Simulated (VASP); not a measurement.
# Ba (Im-3m) in VASP: a series of runs

The runs below take Ba through single point, with BLYP.

All numbers are computed with VASP 6.6.1; they aren't measurements. Logs are shortened: lines on timing, memory, paths and dates and some standing lists are left out, and cuts for length are marked.

## 1. The cell of the first run

Symmetry: Im-3m, No. 229, cubic system. The conventional cell has a = 5.299 Å, b = 5.299 Å, c = 5.299 Å, α = 90.00°, β = 90.00°, γ = 90.00°.

## 2. Single point, BLYP (74.41 Å³/atom)

Contents of INCAR:

```
SYSTEM = Ba
PREC = Accurate
ENCUT = 520
EDIFF = 1E-6
ISMEAR = -1
SIGMA = 0.1
LREAL = .False.
LASPH = .True.
NELM = 100
ALGO = Normal
ISIF = 2
LWAVE = .False.
LCHARG = .False.
GGA = B5
ALDAX = 1.0
AGGAX = 1.0
AGGAC = 1.0
ALDAC = 0.0
NBANDS = 11
```

Contents of KPOINTS:

```
regular mesh
0
Gamma
  14 14 14
  0 0 0
```

Contents of POSCAR:

```
Ba
1.0
   -2.6496647425      2.6496647425      2.6496647425
    2.6496647425     -2.6496647425      2.6496647425
    2.6496647425      2.6496647425     -2.6496647425
Ba
1
Direct
    0.0000000000      0.0000000000      0.0000000000
```

Potentials or basis: VASP PAW PBE potentials, release 64 (Ba_sv).

Command:

```console
$ cat potpaw_PBE.64/Ba_sv/POTCAR > POTCAR
$ mpirun -np 1 vasp_std > vasp.out
```

OUTCAR:

```text
SYSTEM = Ba
   PREC = Accurate
   ENCUT = 520
   EDIFF = 1E-6
   ISMEAR = -1
   LREAL = .False.
   LASPH = .True.
   NELM = 100
   ISIF = 2
   GGA = B5

 ion  position               nearest neighbor table
   1  0.000  0.000  0.000-

  LATTYP: Found a body centered cubic cell.
 ALAT       =     5.2993294850

  Lattice vectors:

 A1 = (  -2.6496647425,   2.6496647425,   2.6496647425)
 A2 = (   2.6496647425,  -2.6496647425,   2.6496647425)
 A3 = (   2.6496647425,   2.6496647425,  -2.6496647425)

Analysis of symmetry for initial positions (statically):
=====================================================================
 Subroutine PRICEL returns:
 Original cell was already a primitive cell.

 Routine SETGRP: Setting up the symmetry group for a
 body centered cubic supercell.

 Subroutine GETGRP returns: Found 48 space group operations
 (whereof 48 operations were pure point group operations)
 out of a pool of 48 trial point group operations.

The static configuration has the point symmetry O_h .

Analysis of symmetry for dynamics (positions and initial velocities):
=====================================================================
 Subroutine PRICEL returns:
 Original cell was already a primitive cell.

 Routine SETGRP: Setting up the symmetry group for a
 body centered cubic supercell.

 Subroutine GETGRP returns: Found 48 space group operations
 (whereof 48 operations were pure point group operations)
 out of a pool of 48 trial point group operations.

The dynamic configuration has the point symmetry O_h .

 Subroutine INISYM returns: Found 48 space group operations
 (whereof 48 operations are pure point group operations),
 and found     1 'primitive' translations

----------------------------------------------------------------------------------------

                                     Primitive cell

  volume of cell :      74.4103

  direct lattice vectors                    reciprocal lattice vectors
    -2.649664743  2.649664743  2.649664743     0.000000000  0.188703119  0.188703119
     2.649664743 -2.649664743  2.649664743     0.188703119  0.000000000  0.188703119
     2.649664743  2.649664743 -2.649664743     0.188703119  0.188703119  0.000000000

  length of vectors
     4.589353957  4.589353957  4.589353957     0.266866510  0.266866510  0.266866510

  position of ions in fractional coordinates (direct lattice)
     0.000000000  0.000000000  0.000000000

  ion indices of the primitive-cell ions
   primitive index   ion index
                 1           1

----------------------------------------------------------------------------------------

 KPOINTS: regular mesh

Automatic generation of k-mesh.
 Grid dimensions read from file:
 generate k-points for:   14   14   14

 Generating k-lattice:

  Cartesian coordinates                     Fractional coordinates (reciprocal lattice)
     0.000000000  0.013478794  0.013478794     0.071428571  0.000000000  0.000000000
     0.013478794  0.000000000  0.013478794     0.000000000  0.071428571  0.000000000
     0.013478794  0.013478794  0.000000000     0.000000000  0.000000000  0.071428571

  Length of vectors
     0.019061894  0.019061894  0.019061894

  Shift w.r.t. Gamma in fractional coordinates (k-lattice)
     0.000000000  0.000000000  0.000000000

 Subroutine IBZKPT returns following result:
 ===========================================

 Found    104 irreducible k-points:

 Following reciprocal coordinates:
            Coordinates               Weight
  0.000000  0.000000  0.000000      1.000000
  0.071429  0.000000  0.000000     12.000000
  0.142857  0.000000  0.000000     12.000000
  0.214286  0.000000  0.000000     12.000000
  0.285714  0.000000  0.000000     12.000000
  0.357143  0.000000  0.000000     12.000000
[... 16 lines left out ...]
  0.285714  0.285714  0.000000     24.000000
  0.357143  0.285714  0.000000     24.000000
 [... further k-points ...]
   k-points           NKPTS =    104   k-points in BZ     NKDIM =    104   number of bands    NBANDS=     11
   number of dos      NEDOS =    301   number of ions     NIONS =      1
   total plane-waves  NPLWV =  46656
   dimension x,y,z NGX =    36 NGY =   36 NGZ =   36
   dimension x,y,z NGXF=    72 NGYF=   72 NGZF=   72
   ions per type =               1
   NGX,Y,Z   is equivalent  to a cutoff of  13.04, 13.04, 13.04 a.u.
   NGXF,Y,Z  is equivalent  to a cutoff of  26.08, 26.08, 26.08 a.u.
 SYSTEM =  Ba
   PREC   = accura    normal or accurate (medium, high low for compatibility)
   ISTART =      0    job   : 0-new  1-cont  2-samecut
   ICHARG =      2    charge: 1-file 2-atom 10-const
   ISPIN  =      1    spin polarized calculation?
   LNONCOLLINEAR =      F non collinear calculations
   LSORBIT =      F    spin-orbit coupling
   LASPH  =      T    aspherical Exc in radial PAW
   ENCUT  =  520.0 eV  38.22 Ry    6.18 a.u.   8.53  8.53  8.53*2*pi/ulx,y,z
   NELM   =    100;   NELMIN=  2; NELMDL= -5     # of ELM steps
   EDIFF  = 0.1E-05   stopping-criterion for ELM
   LREAL  =      F    real-space projection
   EDIFFG = 0.1E-04   stopping-criterion for IOM
   NSW    =      0    number of steps for IOM
   IBRION =     -1    ionic relax: 0-MD 1-quasi-New 2-CG
   NFREE  =      0    steps in history (QN), initial steepest desc. (CG)
   ISIF   =      2    stress and relaxation
   ISYM   =      2    0-nonsym 1-usesym 2-fastsym
   POTIM  = 0.5000    time-step for ionic-motion
   TEBEG  =    0.0;   TEEND  =   0.0 temperature during run
   PSTRESS=    0.0 pullay stress
   NELECT =      10.0000    total number of electrons
   NUPDOWN=      -1.0000    fix difference up-down
   EMIN   =  10.00;   EMAX   =-10.00  energy-range for DOS
   EFERMI =   0.00;   METHOD = LEGACY
   ISMEAR =    -1;   SIGMA  =   0.10  broadening in eV -4-tet -1-fermi 0-gaus
   EFERMI_NEDOS =   21; number of points for ismear=-14 and -15
   IALGO  =     38    algorithm
   IMIX   =      4    mixing-type and parameters
     AMIX     =   0.40;   BMIX     =  1.00
     AMIX_MAG =   1.60;   BMIX_MAG =  1.00
  volume/ion in A,a.u.               =      74.41       502.15
  Fermi-wavevector in a.u.,A,eV,Ry     =   0.838553  1.584636  9.567227  0.703171
  Thomas-Fermi vector in A             =   1.952627
   LORBIT       =      0    0 simple, 1 ext, 2 COOP (PROOUT), +10 PAW based schemes
   GGA     = B5    functional components
   LHFCALC =     F    Hartree Fock is set to
   AEXX    =    0.0000 exact exchange contribution
   IVDW    =     0    specifies the selected vdW correction
   LEPSILON=     F    determine dielectric tensor
   LRPA    =     F    only Hartree local field effects (RPA)
 non-spin polarized calculation
  energy-cutoff  :      520.00
  volume of cell :       74.41
 maximum number of plane-waves:      2026
 NGX is ok and might be reduce to    36

 number of electron      10.0000000 magnetization

 number of electron       9.9999999 magnetization

 Free energy of the ion-electron system (eV)
  ---------------------------------------------------
  ext. energy  EPLUGINS =         0.00000000
  ---------------------------------------------------
  free energy    TOTEN  =        -1.24751374 eV

  energy without entropy =       -1.19744525  energy(sigma->0) =       -1.22247949

 E-fermi :   1.6144     XC(G=0):  -6.4328

 val. band max:        1.5986814296   @ k =  -0.4286  -0.4286   0.2143
 cond. band min:       1.6155105835   @ k =  -0.3571   0.4286   0.2857
 fundamental gap:      0.0168291539
 Fermi energy:         1.6144014622

 k-point     1 :       0.0000    0.0000    0.0000
  band No.  band energies     occupation
      1     -27.6351      2.00000
      2     -12.7119      2.00000
      3     -12.7119      2.00000
      4     -12.7119      2.00000
      5      -0.9832      2.00000
      6       3.1070      0.00000
      7       3.1070      0.00000
      8       3.1070      0.00000
      9       4.2569      0.00000
     10       4.2569      0.00000
     11       8.1836      0.00000

 k-point     2 :       0.0714    0.0000    0.0000
  band No.  band energies     occupation
      1     -27.6341      2.00000
      2     -12.7255      2.00000
      3     -12.7163      2.00000
      4     -12.7119      2.00000
      5      -0.9032      2.00000
      6       3.0474      0.00000
      7       3.0799      0.00000
      8       3.1859      0.00000
      9       4.1632      0.00000
     10       4.2560      0.00000
     11       8.2648      0.00000

 k-point     3 :       0.1429    0.0000    0.0000
  band No.  band energies     occupation
      1     -27.6312      2.00000
      2     -12.7633      2.00000
      3     -12.7286      2.00000
      4     -12.7120      2.00000
      5      -0.6719      2.00000
      6       2.8929      0.00001
      7       2.9588      0.00000
      8       3.4199      0.00000
      9       4.0237      0.00000
     10       4.2624      0.00000
     11       8.4335      0.00000

 k-point     4 :       0.2143    0.0000    0.0000
  band No.  band energies     occupation
      1     -27.6272      2.00000
      2     -12.8171      2.00000
      3     -12.7463      2.00000
      4     -12.7121      2.00000
      5      -0.3180      2.00000
      6       2.6951      0.00004
      7       2.7251      0.00003
      8       3.7995      0.00000
      9       4.0141      0.00000
     10       4.2949      0.00000
     11       8.3927      0.00000
[... 239 lines left out ...]
 k-point    22 :       0.3571    0.2143   -0.0000
  band No.  band energies     occupation
      1     -27.6131      2.00000
      2     -12.9374      2.00000
      3     -12.8381      2.00000
      4     -12.7397      2.00000
      5       1.2778      1.93327
      6       2.1058      0.01458
      7       2.2500      0.00347
      8       4.1440      0.00000
      9       4.6280      0.00000
     10       5.8360      0.00000
     11       6.2289      0.00000

 k-point    23 :       0.2857    0.2857    0.0000
  band No.  band energies     occupation
      1     -27.6129      2.00000
      2     -12.9231      2.00000
      3     -12.8532      2.00000
      4     -12.7432      2.00000
      5       1.4301      1.72652
      6       1.9762      0.05227
      7       2.2251      0.00445
      8       4.2661      0.00000
      9       4.4990      0.00000
     10       5.7166      0.00000
     11       6.3349      0.00000

 k-point    24 :       0.3571    0.2857    0.0000
  band No.  band energies     occupation
      1     -27.6123      2.00000
      2     -12.9129      2.00000
      3     -12.8728      2.00000
      4     -12.7447      2.00000
      5       1.5779      1.18068
      6       2.0337      0.02976
      7       2.0876      0.01746
      8       4.3316      0.00000
      9       4.5574      0.00000
     10       5.3863      0.00000
     11       6.7195      0.00000

 [... further k-points ...]

------------------------ aborting loop because EDIFF is reached ----------------------------------------

  FORCE on cell =-STRESS in cart. coord.  units (eV):
  Direction    XX          YY          ZZ          XY          YZ          ZX
  --------------------------------------------------------------------------------------
  -------------------------------------------------------------------------------------
  Total       -0.3413479     -0.3413479     -0.3413479      0.0000000      0.0000000      0.0000000
  in kB       -7.3497915     -7.3497915     -7.3497915      0.0000000      0.0000000      0.0000000
  external PRESSURE =      -7.3497915 kB  Pullay stress =       0.0000000 kB

 VOLUME and BASIS-vectors are now :
 -----------------------------------------------------------------------------
  energy-cutoff  :      520.00
  volume of cell :       74.41
      direct lattice vectors                 reciprocal lattice vectors
    -2.649664743  2.649664743  2.649664743     0.000000000  0.188703119  0.188703119
     2.649664743 -2.649664743  2.649664743     0.188703119  0.000000000  0.188703119
     2.649664743  2.649664743 -2.649664743     0.188703119  0.188703119  0.000000000

 POSITION                                       TOTAL-FORCE (eV/Angst)
 -----------------------------------------------------------------------------------
      0.00000      0.00000      0.00000         0.000000      0.000000     -0.000000
 -----------------------------------------------------------------------------------
    total drift:                               -0.000000      0.000000      0.000000

  FREE ENERGIE OF THE ION-ELECTRON SYSTEM (eV)
  ---------------------------------------------------
  free  energy   TOTEN  =        -1.2475137435 eV

  energy  without entropy=       -1.1974452461  energy(sigma->0) =       -1.22247949
```

Wall time 85 s (1 thread of Oxide Virtual Turin-like, shared host); peak memory 0.22 GiB.

Results:

- Free energy: -1.2475 eV
- Pressure: -0.7 GPa
- Band gap on the k mesh: zero (bands 5 and 6 overlap by 0.70 eV)

Levels at points of the mesh, in eV from the Fermi level:
```tsv
k point	band 2	band 3	band 4	band 5	band 6	band 7	band 8	band 9
(0.00, 0.00, 0.00)	-14.33	-14.33	-14.33	-2.60	1.49	1.49	1.49	2.64
(0.50, 0.00, 0.00)	-14.59	-14.41	-14.33	-0.82	0.60	0.96	2.56	3.03
(0.50, 0.50, 0.50)	-14.51	-14.51	-14.51	-0.39	-0.39	3.72	3.72	3.72
```

Caveat: the PAW data sets were made with another functional, which shifts forces and pressure a little; spin-orbit coupling is left out, which moves the levels of the heavy elements.

(Continued in part 2 of 2.)
